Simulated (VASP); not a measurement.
# AlAs in VASP: notebook

AlAs is run at these levels: PBE; tasks: single point.

Program: VASP 6.6.1. These are calculated values, not measurements. Logs are shortened: lines on timing, memory, paths and dates and some standing lists are left out, and cuts for length are marked.

**1. The cell of the first run**

The cell holds a slab with vacuum, 8 atoms: a = 4.050 Å, b = 4.050 Å, c = 25.023 Å, α = 90.00°, β = 90.00°, γ = 90.00°.

**2. Single point, PBE**

Contents of INCAR:

```
ALGO     = Normal         # electronic algorithm
DIPOL    = 0.5 0.5 0.500
EDIFF    = 1E-6           # SCF threshold, eV
ENCUT    = 520            # plane-wave cutoff, eV
GGA      = PE             # functional
IDIPOL   = 3            
ISIF     = 2              # what is computed and relaxed
ISMEAR   = 0              # smearing method
LASPH    = True           # aspherical terms in the spheres
LCHARG   = False          # write CHGCAR
LDIPOL   = True         
LREAL    = False          # projectors in reciprocal space
LWAVE    = False          # write WAVECAR
NBANDS   = 26             # bands
NELM     = 80             # most SCF steps
PREC     = Accurate       # precision mode
SIGMA    = 0.05           # smearing width, eV
```

Contents of KPOINTS:

```
k-points
0
Gamma
  7 7 1
```

Contents of POSCAR:

```
AlAs
1.0
    4.0500342343      0.0000000000      0.0000000000
    0.0000000000      4.0500342343      0.0000000000
    0.0000000000      0.0000000000     25.0233233490
As Al
4 4
Direct
    0.0000000000      0.5000000000      0.2997203807
    0.5000000000      0.0000000000      0.4141658774
    0.0000000000      0.5000000000      0.5286113742
    0.5000000000      0.0000000000      0.6430568709
    0.5000000000      0.5000000000      0.3569431291
    0.0000000000      0.0000000000      0.4713886258
    0.5000000000      0.5000000000      0.5858341226
    0.0000000000      0.0000000000      0.7002796193
```

Potentials or basis: VASP PAW PBE potentials, release 64 (As, Al).

On the command line:

```bash
> cat potpaw_PBE.64/As/POTCAR potpaw_PBE.64/Al/POTCAR > POTCAR
> mpirun -np 1 vasp_std > vasp.out
```

OUTCAR:

```text
EDIFF = 1E-6
   ENCUT = 520
   GGA = PE
   ISIF = 2
   ISMEAR = 0
   LASPH = True
   LREAL = False
   NELM = 80
   PREC = Accurate

 ion  position               nearest neighbor table
   1  0.000  0.500  0.300-   5 2.48   5 2.48
   2  0.500  0.000  0.414-   5 2.48   5 2.48   6 2.48   6 2.48
   3  0.000  0.500  0.529-   6 2.48   6 2.48   7 2.48   7 2.48
   4  0.500  0.000  0.643-   7 2.48   7 2.48   8 2.48   8 2.48
   5  0.500  0.500  0.357-   2 2.48   2 2.48   1 2.48   1 2.48
   6  0.000  0.000  0.471-   3 2.48   3 2.48   2 2.48   2 2.48
   7  0.500  0.500  0.586-   4 2.48   4 2.48   3 2.48   3 2.48
   8  0.000  0.000  0.700-   4 2.48   4 2.48

  LATTYP: Found a simple tetragonal cell.
 ALAT       =     4.0500342343
 C/A-ratio  =     6.1785461311

  Lattice vectors:

 A1 = (   4.0500342343,   0.0000000000,   0.0000000000)
 A2 = (   0.0000000000,   4.0500342343,   0.0000000000)
 A3 = (   0.0000000000,   0.0000000000,  25.0233233490)

Analysis of symmetry for initial positions (statically):
=====================================================================
 Subroutine PRICEL returns:
 Original cell was already a primitive cell.

 Routine SETGRP: Setting up the symmetry group for a
 simple tetragonal supercell.

 Subroutine GETGRP returns: Found  4 space group operations
 (whereof  4 operations were pure point group operations)
 out of a pool of 16 trial point group operations.

The static configuration has the point symmetry C_2v.

Analysis of symmetry for dynamics (positions and initial velocities):
=====================================================================
 Subroutine PRICEL returns:
 Original cell was already a primitive cell.

 Routine SETGRP: Setting up the symmetry group for a
 simple tetragonal supercell.

 Subroutine GETGRP returns: Found  4 space group operations
 (whereof  4 operations were pure point group operations)
 out of a pool of 16 trial point group operations.

The dynamic configuration has the point symmetry C_2v.

 Subroutine INISYM returns: Found  4 space group operations
 (whereof  4 operations are pure point group operations),
 and found     1 'primitive' translations

----------------------------------------------------------------------------------------

                                     Primitive cell

  volume of cell :     410.4520

  direct lattice vectors                    reciprocal lattice vectors
     4.050034234  0.000000000  0.000000000     0.246911493  0.000000000  0.000000000
     0.000000000  4.050034234  0.000000000     0.000000000  0.246911493  0.000000000
     0.000000000  0.000000000 25.023323349     0.000000000  0.000000000  0.039962717

  length of vectors
     4.050034234  4.050034234 25.023323349     0.246911493  0.246911493  0.039962717

  position of ions in fractional coordinates (direct lattice)
     0.000000000  0.500000000  0.299720381
     0.500000000  0.000000000  0.414165877
     0.000000000  0.500000000  0.528611374
     0.500000000  0.000000000  0.643056871
     0.500000000  0.500000000  0.356943129
     0.000000000  0.000000000  0.471388626
     0.500000000  0.500000000  0.585834123
     0.000000000  0.000000000  0.700279619

  ion indices of the primitive-cell ions
   primitive index   ion index
                 1           1
                 2           2
                 3           3
                 4           4
                 5           5
                 6           6
                 7           7
                 8           8

----------------------------------------------------------------------------------------

 KPOINTS: k-points

Automatic generation of k-mesh.
 Grid dimensions read from file:
 generate k-points for:    7    7    1

 Generating k-lattice:

  Cartesian coordinates                     Fractional coordinates (reciprocal lattice)
     0.035273070  0.000000000  0.000000000     0.142857143  0.000000000  0.000000000
     0.000000000  0.035273070  0.000000000     0.000000000  0.142857143  0.000000000
     0.000000000  0.000000000  0.039962717     0.000000000  0.000000000  1.000000000

  Length of vectors
     0.035273070  0.035273070  0.039962717

  Shift w.r.t. Gamma in fractional coordinates (k-lattice)
     0.000000000  0.000000000  0.000000000

 Subroutine IBZKPT returns following result:
 ===========================================

 Found     16 irreducible k-points:

 Following reciprocal coordinates:
            Coordinates               Weight
  0.000000  0.000000  0.000000      1.000000
  0.142857  0.000000  0.000000      2.000000
  0.000000  0.142857  0.000000      2.000000
  0.285714  0.000000  0.000000      2.000000
  0.000000  0.285714  0.000000      2.000000
  0.428571  0.000000  0.000000      2.000000
[... 8 lines left out ...]
 -0.285714  0.428571  0.000000      4.000000
  0.428571  0.428571  0.000000      4.000000
   k-points           NKPTS =     16   k-points in BZ     NKDIM =     16   number of bands    NBANDS=     26
   number of dos      NEDOS =    301   number of ions     NIONS =      8
   total plane-waves  NPLWV = 172800
   dimension x,y,z NGX =    30 NGY =   30 NGZ =  192
   dimension x,y,z NGXF=    60 NGYF=   60 NGZF=  384
   ions per type =               4   4
   NGX,Y,Z   is equivalent  to a cutoff of  12.31, 12.31, 12.76 a.u.
   NGXF,Y,Z  is equivalent  to a cutoff of  24.63, 24.63, 25.51 a.u.
 SYSTEM =  unknown system
   PREC   = accura    normal or accurate (medium, high low for compatibility)
   ISTART =      0    job   : 0-new  1-cont  2-samecut
   ICHARG =      2    charge: 1-file 2-atom 10-const
   ISPIN  =      1    spin polarized calculation?
   LNONCOLLINEAR =      F non collinear calculations
   LSORBIT =      F    spin-orbit coupling
   LASPH  =      T    aspherical Exc in radial PAW
   ENCUT  =  520.0 eV  38.22 Ry    6.18 a.u.   7.53  7.53 46.53*2*pi/ulx,y,z
   NELM   =     80;   NELMIN=  2; NELMDL= -5     # of ELM steps
   EDIFF  = 0.1E-05   stopping-criterion for ELM
   LREAL  =      F    real-space projection
[... 7 lines left out ...]
   TEBEG  =    0.0;   TEEND  =   0.0 temperature during run
   PSTRESS=    0.0 pullay stress
   NELECT =      32.0000    total number of electrons
   NUPDOWN=      -1.0000    fix difference up-down
   EMIN   =  10.00;   EMAX   =-10.00  energy-range for DOS
   EFERMI =   0.00;   METHOD = LEGACY
   ISMEAR =     0;   SIGMA  =   0.05  broadening in eV -4-tet -1-fermi 0-gaus
   EFERMI_NEDOS =   21; number of points for ismear=-14 and -15
   IALGO  =     38    algorithm
   IMIX   =      4    mixing-type and parameters
     AMIX     =   0.40;   BMIX     =  1.00
     AMIX_MAG =   1.60;   BMIX_MAG =  1.00
  volume/ion in A,a.u.               =      51.31       346.23
  Fermi-wavevector in a.u.,A,eV,Ry     =   0.699365  1.321609  6.654769  0.489112
  Thomas-Fermi vector in A             =   1.783224
   LORBIT       =      0    0 simple, 1 ext, 2 COOP (PROOUT), +10 PAW based schemes
   GGA     = PE    functional components
   LHFCALC =     F    Hartree Fock is set to
   AEXX    =    0.0000 exact exchange contribution
   IVDW    =     0    specifies the selected vdW correction
   LEPSILON=     F    determine dielectric tensor
   LRPA    =     F    only Hartree local field effects (RPA)
 non-spin polarized calculation
 Gauss-broadening in eV      SIGMA  =   0.05
  energy-cutoff  :      520.00
  volume of cell :      410.45
 maximum number of plane-waves:     11117
 NGX is ok and might be reduce to    30

 number of electron      32.0000003 magnetization

 dipolmoment           0.000000      0.000000     -0.124542 electrons x Angstroem

 Free energy of the ion-electron system (eV)
  ---------------------------------------------------
  ext. energy  EPLUGINS =         0.00000000
  ---------------------------------------------------
  free energy    TOTEN  =       -33.61153043 eV

  energy without entropy =      -33.60389226  energy(sigma->0) =      -33.60771135

 E-fermi :  -1.1009     XC(G=0):  -4.8183

 val. band max:       -1.1326254722   @ k =  -0.1429   0.2857   0.0000
 cond. band min:      -1.0842428972   @ k =   0.4286   0.2857   0.0000
 fundamental gap:      0.0483825750
 Fermi energy:        -1.1009321441

 k-point     1 :       0.0000    0.0000    0.0000
  band No.  band energies     occupation
      1     -13.0724      2.00000
      2     -12.4422      2.00000
      3     -11.7682      2.00000
      4     -10.6697      2.00000
      5      -6.5443      2.00000
      6      -5.2507      2.00000
[... 18 lines left out ...]
     25       2.5758      0.00000
     26       3.0844      0.00000

 k-point     2 :       0.1429    0.0000    0.0000
  band No.  band energies     occupation
      1     -12.9560      2.00000
      2     -12.3450      2.00000
      3     -11.7030      2.00000
      4     -10.6042      2.00000
      5      -6.5254      2.00000
      6      -5.4701      2.00000
[... 18 lines left out ...]
     25       2.9959      0.00000
     26       3.3532      0.00000

 k-point     3 :       0.0000    0.1429    0.0000
  band No.  band energies     occupation
      1     -12.9559      2.00000
      2     -12.3465      2.00000
      3     -11.7092      2.00000
      4     -10.6526      2.00000
      5      -6.4586      2.00000
      6      -5.4234      2.00000
[... 340 lines left out ...]
 k-point    15 :      -0.2857    0.4286    0.0000
  band No.  band energies     occupation
      1     -11.9230      2.00000
      2     -11.6120      2.00000
      3     -11.2344      2.00000
      4     -10.3297      2.00000
      5      -6.6373      2.00000
      6      -6.2657      2.00000
[... 18 lines left out ...]
     25       3.9889      0.00000
     26       4.2438      0.00000

 k-point    16 :       0.4286    0.4286    0.0000
  band No.  band energies     occupation
      1     -11.6950      2.00000
      2     -11.4077      2.00000
      3     -11.0341      2.00000
      4     -10.1038      2.00000
      5      -6.7745      2.00000
      6      -6.4289      2.00000
[... 18 lines left out ...]
     25       3.4201      0.00000
     26       3.7449      0.00000

------------------------ aborting loop because EDIFF is reached ----------------------------------------

 vacuum level on the upper side and lower side of the slab       (xc-potential included)        -0.821         0.525

  FORCE on cell =-STRESS in cart. coord.  units (eV):
  Direction    XX          YY          ZZ          XY          YZ          ZX
  --------------------------------------------------------------------------------------
  -------------------------------------------------------------------------------------
  Total       -0.3202654     -1.6140570      0.8365357      0.0000000      0.0000000      0.0000000
  in kB       -1.2501387     -6.3003848      3.2653721      0.0000000      0.0000000      0.0000000
  external PRESSURE =      -1.4283838 kB  Pullay stress =       0.0000000 kB

 VOLUME and BASIS-vectors are now :
 -----------------------------------------------------------------------------
  energy-cutoff  :      520.00
  volume of cell :      410.45
      direct lattice vectors                 reciprocal lattice vectors
     4.050034234  0.000000000  0.000000000     0.246911493  0.000000000  0.000000000
     0.000000000  4.050034234  0.000000000     0.000000000  0.246911493  0.000000000
     0.000000000  0.000000000 25.023323349     0.000000000  0.000000000  0.039962717

 POSITION                                       TOTAL-FORCE (eV/Angst)
 -----------------------------------------------------------------------------------
      0.00000      2.02502      7.50000         0.000000      0.000000      0.096813
      2.02502      0.00000     10.36381         0.000000      0.000000      0.372444
      0.00000      2.02502     13.22761         0.000000      0.000000      0.277226
      2.02502      0.00000     16.09142         0.000000      0.000000     -0.040996
      2.02502      2.02502      8.93190         0.000000      0.000000     -0.313873
      0.00000      0.00000     11.79571         0.000000      0.000000     -0.342708
      2.02502      2.02502     14.65952         0.000000      0.000000     -0.331455
      0.00000      0.00000     17.52332         0.000000      0.000000      0.282549
 -----------------------------------------------------------------------------------
    total drift:                                0.000000     -0.000000      0.000020

  FREE ENERGIE OF THE ION-ELECTRON SYSTEM (eV)
  ---------------------------------------------------
  free  energy   TOTEN  =       -33.6115304326 eV

  energy  without entropy=      -33.6038922610  energy(sigma->0) =      -33.60771135

 vacuum level on the upper side and lower side of the slab         3.466         4.841
```

It took 5.4 min on 1 thread of Intel Xeon Platinum 8275CL at 3.00GHz (Skylake/Cascade Lake), shared host; peak memory 0.48 GiB.

Results:

* Free energy: -33.6115 eV
* Largest force: 0.372 eV/Å
* Band gap on the k mesh: zero (bands 16 and 17 overlap by 0.19 eV)

Forces in eV/Å, atoms in the order of the input:
```
As   0.000  0.000  0.097
As   0.000  0.000  0.372
As   0.000  0.000  0.277
As   0.000  0.000 -0.041
Al   0.000  0.000 -0.314
Al   0.000  0.000 -0.343
Al   0.000  0.000 -0.331
Al   0.000  0.000  0.283
```

Levels at points of the mesh, in eV from the Fermi level:
```
           k point  band 12  band 13  band 14  band 15  band 16  band 17  band 18  band 19  band 20  band 21
(0.00, 0.00, 0.00)    -1.01    -0.86    -0.79    -0.09     0.14     1.11     1.33     1.82     2.26     2.57
```

(Continued in part 2 of 2.)

The gap in the log of VASP goes by the Fermi energy; the results here count the filled bands.